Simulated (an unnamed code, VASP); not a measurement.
**Two plane-wave programs on CdS**

```xyz
4
Lattice="0.0000 3.6879 5.7573 1.8451 0.0000 5.7573 1.8451 3.6879 0.0000" Properties=species:S:1:pos:R:3 pbc="T T T"
Cd    2.7676    5.5318   10.7866
Cd    1.8451    3.6879    7.9079
S     1.8451    3.6879    3.6067
S     2.7676    5.5318    6.4854
```

Alike in both runs: task relaxation of cell and atoms; functional PBE; k mesh 6 × 6 × 6; occupations gaussian, width 0.1 eV; no spin polarisation.

```csv
,VASP,unnamed code
version,VASP 6.6.1,unnamed code
potentials or method,"VASP PAW PBE potentials, release 64 (Cd, S), cutoff 600 eV","scalar-relativistic, plane waves, PAW"
valence electrons in the cell,36,52
```

The unnamed code gave:

```
gap on the k mesh at the Fermi level, each at its own relaxed structure (eV) : 0.74
relaxed volume (Å³/atom)                                                     : 23.52
relaxed length of the cell vector where the two differ most in proportion (Å)              : 7.435
```

Q: What did VASP give for the same quantities?

A: gap on the k mesh at the Fermi level, each at its own relaxed structure (eV): 0.73; relaxed volume (Å³/atom): 23.59; relaxed length of the cell vector where the two differ most in proportion (Å): 7.448.

VASP's potentials hold 36 valence electrons a cell and the unnamed code's 52, so a difference there can come from the potentials and not from the codes.

Noted on VASP's run: the volume moved by over 15 %.

Time and hardware:

|  | VASP | unnamed code |
| --- | --- | --- |
| wall time | not given | 75 s |
| run on | 1 core | 1 thread |
| processor | Intel Xeon 8259CL | Arm Neoverse V1 |
| launch command | `mpirun -np 1 vasp_std > vasp.out` | `dft run input.yaml --threads 1 --pin off --max-ram 2560MiB --backend cpu --events-out ev --progress --plain --runs-dir out` |

Each run was timed once on a host shared with other jobs, which can slow it. The unnamed code's time covers its whole relaxation, of 6 steps. The unnamed code was a development build.
